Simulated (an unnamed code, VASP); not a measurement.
**Two plane-wave programs on MoS2**

INCAR

```
PREC = Accurate
ENCUT = 400
EDIFF = 1E-6
ISMEAR = 0
SIGMA = 0.04
LREAL = False
LASPH = True
NELM = 120
ALGO = Normal
ISIF = 2
LWAVE = False
LCHARG = False
LDIPOL = True
IDIPOL = 3
DIPOL = 0.5 0.5 0.643
GGA = PS
IVDW = 13
NBANDS = 20
GGA_COMPAT = False
NELMDL = -8
```

KPOINTS

```
Automatic mesh
0
Gamma
  12 12 1
```

File POSCAR:

```
MoS2
1.0
    3.1251722879      0.0000000000      0.0000000000
   -1.5625861439      2.7064785925      0.0000000000
    0.0000000000      0.0000000000     25.1567271202
S Mo
2 1
Direct
    0.6666666667      0.3333333333      0.5808277860
    0.6666666667      0.3333333333      0.7058860616
    0.0000000000      1.0000000000      0.6437538842
```

Input for the unnamed code:

```yaml
crystal:
  lattice:
    - [3.1251722879, 0.0, 0.0]
    - [-1.5625861439, 2.7064785925, 0.0]
    - [0.0, 0.0, 25.1567271202]
  atoms:
    - { symbol: S, position: [0.6666666667, 0.3333333333, 0.580827786] }
    - { symbol: Mo, position: [0.0, 1.0, 0.6437538842] }
    - { symbol: S, position: [0.6666666667, 0.3333333333, 0.7058860616] }
basis:
  ecutwfc: 420
kpoints:
  mp_grid: { grid: [12, 12, 1] }
hamiltonian:
  xc: pbesol
  dispersion: d4
  pseudopotentials: { kind: paw, paw: { folder: soft_1 } }
scf:
  occupations: { method: gaussian, width: 0.04 }
  n_extra_bands: 7
  max_iter: 160
output:
  forces: true
  eigenvalues: true
  write_density: true
  write_potential: true
  elf: true
  volumetric_format: npy
efield:
  axis: 3
  dipole_correction: true
```

Alike in both runs: task single point; functional PBEsol; dispersion D4; k mesh 12 × 12 × 1; occupations gaussian, width 0.04 eV; no spin polarisation.

```csv
,VASP,unnamed code
version,VASP 6.6.1,unnamed code
potentials or method,"VASP PAW PBE potentials, release 64 (S, Mo_sv), cutoff 400 eV","scalar-relativistic, plane waves, PAW"
valence electrons in the cell,26,26
```

The unnamed code gave:

| Property | Result |
| --- | --- |
| gap on the k mesh at the Fermi level (eV) | 1.88 |
| least direct gap on the mesh (eV) | 1.88 |
| rms of the force components (eV/Å) | 0.165 |

Estimate VASP's values.

gap on the k mesh at the Fermi level (eV): 1.89; least direct gap on the mesh (eV): 1.89; rms of the force components (eV/Å): 0.165.

VASP's potentials were made for PBE, not for PBEsol, and the unnamed code warns of the same on its side.

How long it took:

|  | unnamed code | VASP |
| --- | --- | --- |
| wall time | 4.7 s | not given |
| run on | 2 threads | 1 core |
| processor | Intel Xeon Platinum 8375C (Ice Lake) | Intel Xeon Platinum 8259CL (Skylake/Cascade Lake) |
| launch command | `dft run input.yaml --threads 2 --pin off --max-ram 5120MiB --backend cpu --events-out ev --progress --plain --runs-dir out` | `mpirun -np 1 vasp_std > vasp.out` |

Each run was timed once on a shared host, so it is rough. A time includes anything else that the run computed. The unnamed code was a development build. These times show the scale of the cost.
